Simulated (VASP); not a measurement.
Here is a VASP 6.6.1 calculation.

File INCAR:

```
ALGO = Normal
EDIFF = 1E-6
ENCUT = 600
GGA = PE
GGA_COMPAT = False
ISIF = 2
ISMEAR = 0
LASPH = True
LCHARG = False
LREAL = False
LWAVE = False
NBANDS = 12
NELM = 120
PREC = Accurate
SIGMA = 0.1
```

Contents of KPOINTS:

```
k-points
0
Gamma
  6 6 8
```

Contents of POSCAR:

```
ReB
1.0
    2.7555510373      0.0000000000      0.0000000000
    0.0000000000      2.7555510373      0.0000000000
    0.0000000000      0.0000000000      2.7328728035
Re B
1 1
Direct
    0.5000000000      0.5000000000      0.0000000000
    0.0000000000      0.0000000000      0.5000000000
```

Potentials or basis: VASP PAW PBE potentials, release 64 (Re, B).

Run with:

```sh
$ cat potpaw_PBE.64/Re/POTCAR potpaw_PBE.64/B/POTCAR > POTCAR
$ mpirun -np 1 vasp_std > vasp.out
```

(1) Predict the pressure.

(2) Estimate the band gap on the k mesh.

Results:

(1) 1.3 GPa.

(2) zero (bands 5 and 6 overlap by 5.03 eV).

Caveat: the k points lie up to 0.38 Å⁻¹ apart, too coarse for converged energies and pressures of a metal; spin-orbit coupling is left out, which moves the levels of the heavy elements.

The PBE single point behind this (2 atoms in its input) took 7.8 s (wall time) on one MPI rank of Intel Xeon 8481C. The host was shared with other jobs, which can slow a run.
